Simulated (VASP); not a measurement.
# TaS2 (v_ha.b) in VASP: single point with PBEsol+D3(BJ)

Aim: the single point of TaS2 (v_ha.b) with PBEsol+D3(BJ).

Everything below comes from runs of VASP 6.6.1. Logs are shortened: lines on timing, memory, paths and dates and some standing lists are left out, and cuts for length are marked.

### 1 The cell of the first run

The cell holds a slab with vacuum, 3 atoms: a = 3.240 Å, b = 3.240 Å, c = 24.680 Å, α = 90.00°, β = 90.00°, γ = 120.00°.

### 2 Single point, PBEsol+D3(BJ)

Input file INCAR:

```
SYSTEM = TaS2
PREC = Accurate
ENCUT = 400
EDIFF = 1E-6
ISMEAR = 0
SIGMA = 0.04
LREAL = .FALSE.
LASPH = .TRUE.
NELM = 120
ALGO = Normal
ISIF = 2
LWAVE = .FALSE.
LCHARG = .FALSE.
LDIPOL = .TRUE.
IDIPOL = 3
DIPOL = 0.5 0.5 0.623
GGA = PS
IVDW = 12
NBANDS = 18
GGA_COMPAT = .FALSE.
NELMDL = -8
```

Input file KPOINTS:

```
Automatic mesh
0
G
  12 12 1
  0 0 0
```

Input file POSCAR:

```
TaS2
1.0
    3.2404360809      0.0000000000      0.0000000000
   -1.6202180404      2.8062999654      0.0000000000
    0.0000000000      0.0000000000     24.6800000000
S Ta
2 1
Direct
    0.0000000000      0.0000000000      0.5589471214
    0.0000000000      0.0000000000      0.6863510438
    0.3333333333      0.6666666667      0.6223034962
```

Potentials or basis: VASP PAW PBE potentials, release 64 (S, Ta_pv).

On the command line:

```bash
$ cat potpaw_PBE.64/S/POTCAR potpaw_PBE.64/Ta_pv/POTCAR > POTCAR
$ mpirun -np 1 vasp_std > vasp.out
```

OUTCAR:

```text
SYSTEM = TaS2
   PREC = Accurate
   ENCUT = 400
   EDIFF = 1E-6
   ISMEAR = 0
   LREAL = .FALSE.
   LASPH = .TRUE.
   NELM = 120
   ISIF = 2
   GGA = PS
   IVDW = 12
   NELMDL = -8
 IVDW          = 12

 ion  position               nearest neighbor table
   1  0.000  0.000  0.559-   3 2.44   3 2.44   3 2.44
   2  0.000  0.000  0.686-   3 2.45   3 2.45   3 2.45
   3  0.333  0.667  0.622-   1 2.44   1 2.44   1 2.44   2 2.45   2 2.45   2 2.45

  LATTYP: Found a hexagonal cell.
 ALAT       =     3.2404360809
 C/A-ratio  =     7.6162588565

  Lattice vectors:

 A1 = (   3.2404360809,   0.0000000000,   0.0000000000)
 A2 = (  -1.6202180404,   2.8062999654,   0.0000000000)
 A3 = (   0.0000000000,   0.0000000000,  24.6800000000)

Analysis of symmetry for initial positions (statically):
=====================================================================
 Subroutine PRICEL returns:
 Original cell was already a primitive cell.

 Routine SETGRP: Setting up the symmetry group for a
 hexagonal supercell.

 Subroutine GETGRP returns: Found  6 space group operations
 (whereof  6 operations were pure point group operations)
 out of a pool of 24 trial point group operations.

The static configuration has the point symmetry C_3v.

Analysis of symmetry for dynamics (positions and initial velocities):
=====================================================================
 Subroutine PRICEL returns:
 Original cell was already a primitive cell.

 Routine SETGRP: Setting up the symmetry group for a
 hexagonal supercell.

 Subroutine GETGRP returns: Found  6 space group operations
 (whereof  6 operations were pure point group operations)
 out of a pool of 24 trial point group operations.

The dynamic configuration has the point symmetry C_3v.

 Subroutine INISYM returns: Found  6 space group operations
 (whereof  6 operations are pure point group operations),
 and found     1 'primitive' translations

----------------------------------------------------------------------------------------

                                     Primitive cell

  volume of cell :     224.4309

  direct lattice vectors                    reciprocal lattice vectors
     3.240436081  0.000000000  0.000000000     0.308600440  0.178170547  0.000000000
    -1.620218040  2.806299965  0.000000000     0.000000000  0.356341094  0.000000000
     0.000000000  0.000000000 24.680000000     0.000000000  0.000000000  0.040518639

  length of vectors
     3.240436081  3.240436081 24.680000000     0.356341094  0.356341094  0.040518639

  position of ions in fractional coordinates (direct lattice)
     0.000000000  0.000000000  0.558947121
     0.000000000  0.000000000  0.686351044
     0.333333333  0.666666667  0.622303496

  ion indices of the primitive-cell ions
   primitive index   ion index
                 1           1
                 2           2
                 3           3

----------------------------------------------------------------------------------------

 KPOINTS: Automatic mesh

Automatic generation of k-mesh.
 Grid dimensions read from file:
 generate k-points for:   12   12    1

 Generating k-lattice:

  Cartesian coordinates                     Fractional coordinates (reciprocal lattice)
     0.025716703  0.014847546  0.000000000     0.083333333  0.000000000  0.000000000
     0.000000000  0.029695091  0.000000000     0.000000000  0.083333333  0.000000000
     0.000000000  0.000000000  0.040518639     0.000000000  0.000000000  1.000000000

  Length of vectors
     0.029695091  0.029695091  0.040518639

  Shift w.r.t. Gamma in fractional coordinates (k-lattice)
     0.000000000  0.000000000  0.000000000

 Subroutine IBZKPT returns following result:
 ===========================================

 Found     19 irreducible k-points:

 Following reciprocal coordinates:
            Coordinates               Weight
  0.000000  0.000000  0.000000      1.000000
  0.083333  0.000000  0.000000      6.000000
  0.166667  0.000000  0.000000      6.000000
  0.250000  0.000000  0.000000      6.000000
  0.333333  0.000000  0.000000      6.000000
  0.416667  0.000000  0.000000      6.000000
[... 11 lines left out ...]
  0.333333  0.250000  0.000000     12.000000
  0.333333  0.333333  0.000000      2.000000
   k-points           NKPTS =     19   k-points in BZ     NKDIM =     19   number of bands    NBANDS=     18
   number of dos      NEDOS =    301   number of ions     NIONS =      3
   total plane-waves  NPLWV =  93312
   dimension x,y,z NGX =    24 NGY =   24 NGZ =  162
   dimension x,y,z NGXF=    48 NGYF=   48 NGZF=  324
   ions per type =               2   1
   NGX,Y,Z   is equivalent  to a cutoff of  12.31, 12.31, 10.91 a.u.
   NGXF,Y,Z  is equivalent  to a cutoff of  24.63, 24.63, 21.82 a.u.
 SYSTEM =  TaS2
   PREC   = accura    normal or accurate (medium, high low for compatibility)
   ISTART =      0    job   : 0-new  1-cont  2-samecut
   ICHARG =      2    charge: 1-file 2-atom 10-const
   ISPIN  =      1    spin polarized calculation?
   LNONCOLLINEAR =      F non collinear calculations
   LSORBIT =      F    spin-orbit coupling
   LASPH  =      T    aspherical Exc in radial PAW
   ENCUT  =  400.0 eV  29.40 Ry    5.42 a.u.   5.28  5.28 40.25*2*pi/ulx,y,z
   NELM   =    120;   NELMIN=  2; NELMDL= -8     # of ELM steps
   EDIFF  = 0.1E-05   stopping-criterion for ELM
   LREAL  =      F    real-space projection
   EDIFFG = 0.1E-04   stopping-criterion for IOM
   NSW    =      0    number of steps for IOM
   IBRION =     -1    ionic relax: 0-MD 1-quasi-New 2-CG
   NFREE  =      0    steps in history (QN), initial steepest desc. (CG)
   ISIF   =      2    stress and relaxation
   ISYM   =      2    0-nonsym 1-usesym 2-fastsym
   POTIM  = 0.5000    time-step for ionic-motion
   TEBEG  =    0.0;   TEEND  =   0.0 temperature during run
   PSTRESS=    0.0 pullay stress
   NELECT =      23.0000    total number of electrons
   NUPDOWN=      -1.0000    fix difference up-down
   EMIN   =  10.00;   EMAX   =-10.00  energy-range for DOS
   EFERMI =   0.00;   METHOD = LEGACY
   ISMEAR =     0;   SIGMA  =   0.04  broadening in eV -4-tet -1-fermi 0-gaus
   EFERMI_NEDOS =   21; number of points for ismear=-14 and -15
   IALGO  =     38    algorithm
   IMIX   =      4    mixing-type and parameters
     AMIX     =   0.40;   BMIX     =  1.00
     AMIX_MAG =   1.60;   BMIX_MAG =  1.00
  volume/ion in A,a.u.               =      74.81       504.84
  Fermi-wavevector in a.u.,A,eV,Ry     =   0.766108  1.447734  7.985547  0.586921
  Thomas-Fermi vector in A             =   1.866375
   LORBIT       =      0    0 simple, 1 ext, 2 COOP (PROOUT), +10 PAW based schemes
   GGA     = PS    functional components
   LHFCALC =     F    Hartree Fock is set to
   AEXX    =    0.0000 exact exchange contribution
   IVDW    =    12    specifies the selected vdW correction
   LEPSILON=     F    determine dielectric tensor
   LRPA    =     F    only Hartree local field effects (RPA)
 non-spin polarized calculation
 Gauss-broadening in eV      SIGMA  =   0.04
  energy-cutoff  :      400.00
  volume of cell :      224.43
 maximum number of plane-waves:      4100
 NGX is ok and might be reduce to    24
   NGX = 11   NGY = 11   NGZ = 81

 dipolmoment           0.000000      0.000000     -0.000001 electrons x Angstroem

 number of electron      23.0000002 magnetization

 dipolmoment           0.000000      0.000000      0.002071 electrons x Angstroem

 Free energy of the ion-electron system (eV)
  ---------------------------------------------------
  ext. energy  EPLUGINS =         0.00000000
  ---------------------------------------------------
  free energy    TOTEN  =       -24.56383237 eV

  energy without entropy =      -24.56200502  energy(sigma->0) =      -24.56291869

 E-fermi :  -3.2488     XC(G=0):  -3.0670

 val. band max:       -3.2670756756   @ k =   0.2500   0.0000   0.0000
 cond. band min:      -3.1212887208   @ k =   0.3333   0.1667   0.0000
 fundamental gap:      0.1457869548
 Fermi energy:        -3.2488076090

 k-point     1 :       0.0000    0.0000    0.0000
  band No.  band energies     occupation
      1     -37.4902      2.00000
      2     -37.3054      2.00000
      3     -37.3054      2.00000
      4     -17.4323      2.00000
      5     -15.7950      2.00000
      6      -9.0467      2.00000
[... 10 lines left out ...]
     17       1.8551      0.00000
     18       2.4549      0.00000

 k-point     2 :       0.0833    0.0000    0.0000
  band No.  band energies     occupation
      1     -37.4848      2.00000
      2     -37.3337      2.00000
      3     -37.3118      2.00000
      4     -17.3207      2.00000
      5     -15.7603      2.00000
      6      -8.9127      2.00000
[... 10 lines left out ...]
     17       2.2780      0.00000
     18       2.5932      0.00000

 k-point     3 :       0.1667    0.0000    0.0000
  band No.  band energies     occupation
      1     -37.4701      2.00000
      2     -37.4100      2.00000
      3     -37.3292      2.00000
      4     -17.0048      2.00000
      5     -15.6618      2.00000
      6      -8.5501      2.00000
[... 10 lines left out ...]
     17       2.8664      0.00000
     18       2.9846      0.00000

 k-point     4 :       0.2500    0.0000    0.0000
  band No.  band energies     occupation
      1     -37.5124      2.00000
      2     -37.4499      2.00000
      3     -37.3528      2.00000
      4     -16.5404      2.00000
      5     -15.5177      2.00000
      6      -8.1739      2.00000
[... 10 lines left out ...]
     17       3.4281      0.00000
     18       3.5828      0.00000

 k-point     5 :       0.3333    0.0000    0.0000
  band No.  band energies     occupation
      1     -37.6129      2.00000
      2     -37.4297      2.00000
      3     -37.3763      2.00000
      4     -16.0231      2.00000
      5     -15.3604      2.00000
      6      -8.4681      2.00000
[... 10 lines left out ...]
     17       3.7320      0.00000
     18       4.2511      0.00000

 k-point     6 :       0.4167    0.0000    0.0000
  band No.  band energies     occupation
      1     -37.6852      2.00000
      2     -37.4148      2.00000
      3     -37.3935      2.00000
      4     -15.5952      2.00000
      5     -15.2341      2.00000
      6      -8.9642      2.00000
[... 10 lines left out ...]
     17       3.0281      0.00000
     18       4.6601      0.00000

 k-point     7 :       0.5000    0.0000    0.0000
  band No.  band energies     occupation
      1     -37.7115      2.00000
      2     -37.4093      2.00000
      3     -37.3997      2.00000
      4     -15.4247      2.00000
      5     -15.1844      2.00000
      6      -9.1641      2.00000
[... 10 lines left out ...]
     17       2.4173      0.00000
     18       4.8016      0.00000

 k-point     8 :       0.0833    0.0833    0.0000
  band No.  band energies     occupation
      1     -37.4748      2.00000
      2     -37.3845      2.00000
      3     -37.3251      2.00000
      4     -17.1069      2.00000
      5     -15.6935      2.00000
      6      -8.6611      2.00000
[... 10 lines left out ...]
     17       2.7316      0.00000
     18       2.8586      0.00000
[... 124 lines left out ...]
     17       4.3633      0.00000
     18       4.6957      0.00000

 k-point    15 :       0.3333    0.1667    0.0000
  band No.  band energies     occupation
      1     -37.6611      2.00000
      2     -37.4526      2.00000
      3     -37.4094      2.00000
      4     -15.4412      2.00000
      5     -15.1666      2.00000
      6      -8.6345      2.00000
[... 10 lines left out ...]
     17       3.5619      0.00000
     18       5.2273      0.00000

 k-point    16 :       0.4167    0.1667    0.0000
  band No.  band energies     occupation
      1     -37.6785      2.00000
      2     -37.4636      2.00000
      3     -37.4047      2.00000
      4     -15.2924      2.00000
      5     -15.1174      2.00000
      6      -8.7608      2.00000
[... 10 lines left out ...]
     17       3.0018      0.00000
     18       5.7181      0.00000

 k-point    17 :       0.2500    0.2500    0.0000
  band No.  band energies     occupation
      1     -37.6372      2.00000
      2     -37.4774      2.00000
      3     -37.4094      2.00000
      4     -15.4467      2.00000
      5     -15.1606      2.00000
      6      -8.3833      2.00000
[... 10 lines left out ...]
     17       4.1350      0.00000
     18       5.0972      0.00000

 k-point    18 :       0.3333    0.2500    0.0000
  band No.  band energies     occupation
      1     -37.6421      2.00000
      2     -37.5179      2.00000
      3     -37.4020      2.00000
      4     -15.2166      2.00000
      5     -15.0759      2.00000
      6      -8.3499      2.00000
[... 10 lines left out ...]
     17       3.6725      0.00000
     18       4.9579      0.00000

 k-point    19 :       0.3333    0.3333    0.0000
  band No.  band energies     occupation
      1     -37.6114      2.00000
      2     -37.5656      2.00000
      3     -37.3992      2.00000
      4     -15.1355      2.00000
      5     -15.0370      2.00000
      6      -8.4011      2.00000
[... 10 lines left out ...]
     17       3.9517      0.00000
     18       4.3634      0.00000

------------------------ aborting loop because EDIFF is reached ----------------------------------------

 vacuum level on the upper side and lower side of the slab       (xc-potential included)         0.012        -0.028

 Edisp (eV)   -0.73125

 E8    (eV) :    -0.4979

  FORCE on cell =-STRESS in cart. coord.  units (eV):
  Direction    XX          YY          ZZ          XY          YZ          ZX
  --------------------------------------------------------------------------------------
  -------------------------------------------------------------------------------------
  Total       1.09835     1.09835     0.10683     0.00000     0.00000     0.00000
  in kB       7.84097     7.84097     0.76267     0.00000     0.00000     0.00000
  external pressure =        5.48 kB  Pullay stress =        0.00 kB

 VOLUME and BASIS-vectors are now :
 -----------------------------------------------------------------------------
  energy-cutoff  :      400.00
  volume of cell :      224.43
      direct lattice vectors                 reciprocal lattice vectors
     3.240436081  0.000000000  0.000000000     0.308600440  0.178170547  0.000000000
    -1.620218040  2.806299965  0.000000000     0.000000000  0.356341094  0.000000000
     0.000000000  0.000000000 24.680000000     0.000000000  0.000000000  0.040518639

 POSITION                                       TOTAL-FORCE (eV/Angst)
 -----------------------------------------------------------------------------------
      0.00000      0.00000     13.79481        -0.000000     -0.000000     -0.152398
      0.00000      0.00000     16.93914         0.000000      0.000000     -0.065955
     -0.00000      1.87087     15.35845         0.000000      0.000000      0.218353
 -----------------------------------------------------------------------------------
    total drift:                                0.000000      0.000000     -0.000086

  FREE ENERGIE OF THE ION-ELECTRON SYSTEM (eV)
  ---------------------------------------------------
  free  energy   TOTEN  =       -25.2950868409 eV

  energy  without entropy=      -25.2932594879  energy(sigma->0) =      -25.29417316

 vacuum level on the upper side and lower side of the slab         2.698         2.657
```

It took 70 s on 1 thread of AMD EPYC 9R45 (Zen 5), shared host; peak memory 0.28 GiB.

Results:

| Item | Value |
| --- | --- |
| Free energy | -25.2951 eV |
| Largest force | 0.218 eV/Å |
| Dispersion energy per atom | -0.244 eV |

Forces in eV/Å, atoms in the order of the input:
```
S    0.000  0.000 -0.152
S    0.000  0.000 -0.066
Ta   0.000  0.000  0.218
```

Caveat: the PAW data sets were made with another functional, which shifts forces and pressure a little; spin-orbit coupling is left out, which moves the levels of the heavy elements.
